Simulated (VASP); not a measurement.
# SnSe2 (P-3m1) in VASP: single point with PBEsol

Aim: the single point of SnSe2 with PBEsol.

Program: VASP 6.6.1. These are calculated values, not measurements. Logs are shortened: lines on timing, memory, paths and dates and some standing lists are left out, and cuts for length are marked.

### Step 1. The cell of the first run

The structure is trigonal, space group P-3m1 (No. 164). The conventional cell has a = 3.811 Å, b = 3.811 Å, c = 6.136 Å, α = 90.00°, β = 90.00°, γ = 120.00°. Within 3.5 Å of Sn (site symmetry -3m) lie 6 Se at 2.68 Å. Within 3.5 Å of Se (site symmetry 3m) lie 3 Sn at 2.68 Å.

### Step 2. Single point, PBEsol

INCAR reads:

```
SYSTEM = SnSe2
  PREC = Accurate
  ENCUT = 500
  EDIFF = 1E-6
  ISMEAR = 0
  SIGMA = 0.01
  LREAL = .False.
  LASPH = .True.
  NELM = 120
  ALGO = Normal
  ISIF = 2
  LWAVE = .False.
  LCHARG = .False.
  GGA = PS
  NBANDS = 20
  GGA_COMPAT = .False.
```

KPOINTS reads:

```
regular mesh
0
Gamma
  4 4 2
  0 0 0
```

POSCAR reads:

```
SnSe2
1.0
    3.8110000000      0.0000000000      0.0000000000
   -1.9055000000      3.3004228100      0.0000000000
    0.0000000000      0.0000000000      6.1360000000
Sn Se
1 2
Direct
    0.0000000000      0.0000000000      0.0000000000
    0.3333333343      0.6666666687      0.2490000000
    0.6666666672      0.3333333343      0.7510000000
```

Potentials or basis: VASP PAW PBE potentials, release 64 (Sn_d, Se).

The run is started by

```bash
> cat potpaw_PBE.64/Sn_d/POTCAR potpaw_PBE.64/Se/POTCAR > POTCAR
> mpirun -np 1 vasp_std > vasp.out
```

OUTCAR:

```text
SYSTEM = SnSe2
   PREC = Accurate
   ENCUT = 500
   EDIFF = 1E-6
   ISMEAR = 0
   LREAL = .False.
   LASPH = .True.
   NELM = 120
   ISIF = 2
   GGA = PS

 ion  position               nearest neighbor table
   1  0.000  0.000  0.000-   3 2.68   2 2.68   2 2.68   3 2.68   3 2.68   2 2.68
   2  0.333  0.667  0.249-   1 2.68   1 2.68   1 2.68
   3  0.667  0.333  0.751-   1 2.68   1 2.68   1 2.68

  LATTYP: Found a hexagonal cell.
 ALAT       =     3.8110000000
 C/A-ratio  =     1.6100760955

  Lattice vectors:

 A1 = (   3.8110000000,   0.0000000000,   0.0000000000)
 A2 = (  -1.9055000000,   3.3004228100,   0.0000000000)
 A3 = (   0.0000000000,   0.0000000000,   6.1360000000)

Analysis of symmetry for initial positions (statically):
=====================================================================
 Subroutine PRICEL returns:
 Original cell was already a primitive cell.

 Routine SETGRP: Setting up the symmetry group for a
 hexagonal supercell.

 Subroutine GETGRP returns: Found 12 space group operations
 (whereof 12 operations were pure point group operations)
 out of a pool of 24 trial point group operations.

The static configuration has the point symmetry D_3d.

Analysis of symmetry for dynamics (positions and initial velocities):
=====================================================================
 Subroutine PRICEL returns:
 Original cell was already a primitive cell.

 Routine SETGRP: Setting up the symmetry group for a
 hexagonal supercell.

 Subroutine GETGRP returns: Found 12 space group operations
 (whereof 12 operations were pure point group operations)
 out of a pool of 24 trial point group operations.

The dynamic configuration has the point symmetry D_3d.

 Subroutine INISYM returns: Found 12 space group operations
 (whereof 12 operations are pure point group operations),
 and found     1 'primitive' translations

----------------------------------------------------------------------------------------

                                     Primitive cell

  volume of cell :      77.1781

  direct lattice vectors                    reciprocal lattice vectors
     3.811000000  0.000000000  0.000000000     0.262398321  0.151495741  0.000000000
    -1.905500000  3.300422810  0.000000000     0.000000000  0.302991482  0.000000000
     0.000000000  0.000000000  6.136000000     0.000000000  0.000000000  0.162972621

  length of vectors
[... 65 lines left out ...]
   ENCUT  =  500.0 eV  36.75 Ry    6.06 a.u.   6.95  6.95 11.19*2*pi/ulx,y,z
   NELM   =    120;   NELMIN=  2; NELMDL= -5     # of ELM steps
   EDIFF  = 0.1E-05   stopping-criterion for ELM
   LREAL  =      F    real-space projection
   EDIFFG = 0.1E-04   stopping-criterion for IOM
   NSW    =      0    number of steps for IOM
   IBRION =     -1    ionic relax: 0-MD 1-quasi-New 2-CG
   NFREE  =      0    steps in history (QN), initial steepest desc. (CG)
   ISIF   =      2    stress and relaxation
   ISYM   =      2    0-nonsym 1-usesym 2-fastsym
   POTIM  = 0.5000    time-step for ionic-motion
   TEBEG  =    0.0;   TEEND  =   0.0 temperature during run
   PSTRESS=    0.0 pullay stress
   NELECT =      26.0000    total number of electrons
   NUPDOWN=      -1.0000    fix difference up-down
   EMIN   =  10.00;   EMAX   =-10.00  energy-range for DOS
   EFERMI =   0.00;   METHOD = LEGACY
   ISMEAR =     0;   SIGMA  =   0.01  broadening in eV -4-tet -1-fermi 0-gaus
   EFERMI_NEDOS =   21; number of points for ismear=-14 and -15
   IALGO  =     38    algorithm
   IMIX   =      4    mixing-type and parameters
     AMIX     =   0.40;   BMIX     =  1.00
     AMIX_MAG =   1.60;   BMIX_MAG =  1.00
  volume/ion in A,a.u.               =      25.73       173.61
  Fermi-wavevector in a.u.,A,eV,Ry     =   1.139116  2.152617 17.654722  1.297585
  Thomas-Fermi vector in A             =   2.275820
   LORBIT       =      0    0 simple, 1 ext, 2 COOP (PROOUT), +10 PAW based schemes
   GGA     = PS    functional components
   LHFCALC =     F    Hartree Fock is set to
   AEXX    =    0.0000 exact exchange contribution
   IVDW    =     0    specifies the selected vdW correction
   LEPSILON=     F    determine dielectric tensor
   LRPA    =     F    only Hartree local field effects (RPA)
 non-spin polarized calculation
 Gauss-broadening in eV      SIGMA  =   0.01
  energy-cutoff  :      500.00
  volume of cell :       77.18
 maximum number of plane-waves:      1977
 NGX is ok and might be reduce to    28
   NGX = 13   NGY = 13   NGZ = 23

 number of electron      26.0000006 magnetization

 Free energy of the ion-electron system (eV)
  ---------------------------------------------------
  ext. energy  EPLUGINS =         0.00000000
  ---------------------------------------------------
  free energy    TOTEN  =       -12.84569831 eV

  energy without entropy =      -12.84569831  energy(sigma->0) =      -12.84569831

 E-fermi :   4.1497     XC(G=0):  -9.6297

 val. band max:        4.0738400814   @ k =   0.0000   0.0000   0.0000
 cond. band min:       4.8802350856   @ k =   0.5000  -0.0000   0.5000
 fundamental gap:      0.8063950042
 Fermi energy:         4.1497128318

 k-point     1 :       0.0000    0.0000    0.0000
  band No.  band energies     occupation
      1     -17.1103      2.00000
      2     -17.1103      2.00000
      3     -17.0785      2.00000
      4     -17.0587      2.00000
      5     -17.0587      2.00000
      6      -9.9573      2.00000
[... 173 lines left out ...]
     19      12.2032      0.00000
     20      12.5806      0.00000

------------------------ aborting loop because EDIFF is reached ----------------------------------------

  FORCE on cell =-STRESS in cart. coord.  units (eV):
  Direction    XX          YY          ZZ          XY          YZ          ZX
  --------------------------------------------------------------------------------------
  -------------------------------------------------------------------------------------
  Total        1.3976684      1.3976684      1.5196251      0.0000000      0.0000000      0.0000000
  in kB       29.0148855     29.0148855     31.5466442      0.0000000      0.0000000      0.0000000
  external PRESSURE =      29.8588051 kB  Pullay stress =       0.0000000 kB

 VOLUME and BASIS-vectors are now :
 -----------------------------------------------------------------------------
  energy-cutoff  :      500.00
  volume of cell :       77.18
      direct lattice vectors                 reciprocal lattice vectors
     3.811000000  0.000000000  0.000000000     0.262398321  0.151495741  0.000000000
    -1.905500000  3.300422810  0.000000000     0.000000000  0.302991482  0.000000000
     0.000000000  0.000000000  6.136000000     0.000000000  0.000000000  0.162972621

 POSITION                                       TOTAL-FORCE (eV/Angst)
 -----------------------------------------------------------------------------------
      0.00000      0.00000      0.00000        -0.000000      0.000000     -0.000000
     -0.00000      2.20028      1.52786         0.000000     -0.000000      0.573702
      1.90550      1.10014      4.60814        -0.000000      0.000000     -0.573702
 -----------------------------------------------------------------------------------
    total drift:                                0.000000     -0.000003     -0.000000

  FREE ENERGIE OF THE ION-ELECTRON SYSTEM (eV)
  ---------------------------------------------------
  free  energy   TOTEN  =       -12.8456983143 eV

  energy  without entropy=      -12.8456983143  energy(sigma->0) =      -12.84569831
```

OSZICAR:

```text
N       E                     dE             d eps       ncg     rms          rms(c)
DAV:   1     0.205647701843E+03    0.20565E+03   -0.12036E+04   320   0.143E+03
DAV:   2     0.966576012016E+01   -0.19598E+03   -0.18902E+03   344   0.376E+02
DAV:   3    -0.124493830975E+02   -0.22115E+02   -0.21768E+02   408   0.113E+02
DAV:   4    -0.131278402611E+02   -0.67846E+00   -0.67770E+00   364   0.205E+01
DAV:   5    -0.131441586811E+02   -0.16318E-01   -0.16316E-01   452   0.337E+00    0.517E+00
DAV:   6    -0.128789010344E+02    0.26526E+00   -0.46949E-01   456   0.780E+00    0.329E+00
DAV:   7    -0.128476177776E+02    0.31283E-01   -0.15788E-01   408   0.276E+00    0.921E-01
DAV:   8    -0.128455603186E+02    0.20575E-02   -0.12808E-02   436   0.113E+00    0.279E-01
DAV:   9    -0.128456770291E+02   -0.11671E-03   -0.12314E-03   352   0.259E-01    0.796E-02
DAV:  10    -0.128456804998E+02   -0.34707E-05   -0.91371E-05   400   0.617E-02    0.298E-02
DAV:  11    -0.128456978997E+02   -0.17400E-04   -0.23011E-05   364   0.264E-02    0.530E-03
DAV:  12    -0.128456983143E+02   -0.41458E-06   -0.12926E-06   312   0.844E-03
   1 F= -.12845698E+02 E0= -.12845698E+02  d E =-.175937E-28
```

stdout:

```text
POSCAR found type information on POSCAR SnSe
 POSCAR found :  2 types and       3 ions
 scaLAPACK will be used
 -----------------------------------------------------------------------------
|                                                                             |
|                                                                             |
|     You enforced a specific xc type in the INCAR file but a different       |
|     I HOPE YOU KNOW WHAT YOU ARE DOING!                                     |
|                                                                             |
 -----------------------------------------------------------------------------

 LDA part: xc-table for (Slater+PW92), standard interpolation
 POSCAR, INCAR and KPOINTS ok, starting setup
 FFT: planning ... GRIDC
 FFT: planning ... GRID_SOFT
 FFT: planning ... GRID
 WAVECAR not read
 entering main loop
```

Wall time 7.7 s (1 thread of Intel Xeon 6975P-C (Granite Rapids), shared host); peak memory 0.18 GiB.

What came out:

```
Free energy            : -12.8457 eV
Pressure               : 3.0 GPa
Largest force          : 0.574 eV/Å
Band gap on the k mesh : 0.81 eV, indirect (least direct gap 0.99 eV)
```

Forces in eV/Å, atoms in the order of the input:
```
Sn   0.000  0.000  0.000
Se   0.000  0.000  0.574
Se   0.000  0.000 -0.574
```

Caveat: the k points lie up to 0.51 Å⁻¹ apart; the PAW data sets were made with another functional, which shifts forces and pressure a little; spin-orbit coupling is left out, which moves the levels of the heavy elements; this functional lacks dispersion, which binds the layers, so the pressure and a relaxed spacing across them are unreliable. A k mesh can miss the band edges.
